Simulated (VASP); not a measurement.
Wanted: the native input for a VASP 6.6.1 run.

* Task: single point
* Functional: PBEsol
* Dispersion: D4
* Potentials or basis: VASP PAW PBE potentials, release 64 (H, Li_sv)
* Cutoff: 520 eV
* k mesh: 2 × 2 × 2, shifted
* Occupations: fermi-dirac, width 0.05 eV
* Spin: collinear spin
* Starting moments: [0.0, 0.0, 0.0, 0.0, 0.0, 0.0, 0.0, 0.0, 0.0, 0.0, 0.0, 0.0, 0.0, 0.0, 0.0, 0.0, 0.0, 0.0, 0.6, 0.0, 0.0, 0.0, 0.0, 0.0, 0.6, 0.0, 0.6, 0.0, 0.0, 0.6, 0.6] μB
* Dipole correction: no
* Further INCAR settings: LREAL = Auto; ALGO = Normal; EDIFF = 1e-06; NBANDS = 56

The structure of Li16H15 (a cell with a defect) lies in POSCAR:

```
Li16H15
1.0
    7.9599380000      0.0000000000      0.0000000000
    0.0000000000      7.9599380000      0.0000000000
    0.0000000000      0.0000000000      3.9799690000
H Li
15 16
Direct
    0.2496830000      0.0035820000      0.9840490000
    0.2448850000      0.5083040000      0.9873330000
    0.7500260000      0.9950020000      0.0134750000
    0.7370890000      0.4978380000      0.0008270000
    0.0102760000      0.2346180000      0.9773660000
    0.9923130000      0.7527950000      0.9946200000
    0.4975140000      0.2372690000      0.9617960000
    0.5102750000      0.7596570000      0.9813090000
    0.0045730000      0.9832370000      0.4789440000
    0.9994970000      0.4971760000      0.5219780000
    0.4938710000      0.9978390000      0.5172040000
    0.2621680000      0.2437620000      0.5019720000
    0.2455050000      0.7566470000      0.5045520000
    0.7606760000      0.2418480000      0.4929330000
    0.7633210000      0.7464300000      0.5111390000
    0.0088540000      0.0082880000      0.9993760000
    0.0081080000      0.5111510000      0.9713280000
    0.5109370000      0.0018640000      0.0059450000
    0.4921430000      0.5062180000      0.0021190000
    0.2605790000      0.2562210000      0.9720100000
    0.2453720000      0.7507200000      0.9884270000
    0.7540590000      0.2576310000      0.0022820000
    0.7374770000      0.7634990000      0.0204600000
    0.2562630000      0.0084620000      0.4853760000
    0.2544850000      0.4938650000      0.4922020000
    0.7396560000      0.0019840000      0.4993240000
    0.7606140000      0.4920570000      0.4983570000
    0.9871290000      0.2443330000      0.5136300000
    0.9967160000      0.7398750000      0.4674880000
    0.4953830000      0.2563970000      0.4710600000
    0.4935800000      0.7664290000      0.4761480000
```

These files were run (other wordings do the same):

INCAR

```
PREC     = Accurate       # precision mode
ENCUT    = 520            # plane-wave cutoff, eV
EDIFF    = 1E-6           # SCF threshold, eV
ISMEAR   = -1             # smearing method
SIGMA    = 0.05           # smearing width, eV
LREAL    = Auto         
LASPH    = True           # aspherical terms in the spheres
NELM     = 150            # most SCF steps
ALGO     = Normal         # electronic algorithm
ISIF     = 2              # what is computed and relaxed
LWAVE    = False          # write WAVECAR
LCHARG   = False          # write CHGCAR
ISPIN    = 2              # spin polarisation
MAGMOM   = 0 0 0 0 0 0 0 0 0 0 0 0 0 0 0 0 0 0 0.6 0 0 0 0 0 0.6 0 0.6 0 0 0.6 0.6 # initial moments
LORBIT   = 11             # projections on sites
GGA      = PS             # functional
IVDW     = 13             # dispersion correction
NBANDS   = 56             # bands
```

KPOINTS

```
Automatic mesh
0
Gamma
  2 2 2
  0.5 0.5 0.5
```

Potentials or basis: VASP PAW PBE potentials, release 64 (H, Li_sv).

Launch:

```bash
$ cat potpaw_PBE.64/H/POTCAR potpaw_PBE.64/Li_sv/POTCAR > POTCAR
$ mpirun -np 1 vasp_std > vasp.out
```

It gave:

| Quantity | Value |
| --- | --- |
| Largest force | 0.708 eV/Å |
| Band gap on the k mesh | 1.22 eV |
| Net moment | 1.00 μB per cell |
| Site moments | H +0.00, -0.00 (each value once); Li +0.00, +0.04, +0.02, +0.01 (each value once) μB |
| Valence electrons inside the program's atomic spheres | H 0.53, 0.54, 0.52 (each value once); Li 2.10, 2.09 (each value once) |
| Dispersion energy per atom | -0.040 eV |

Caveat: the k points lie up to 0.79 Å⁻¹ apart; the PAW data sets were made with another functional, which shifts forces and pressure a little.

It took 3.2 min on 1 thread of Intel(R) Xeon(R) Platinum 8488C (Sapphire Rapids), with other jobs on the host, peak memory 0.41 GiB.
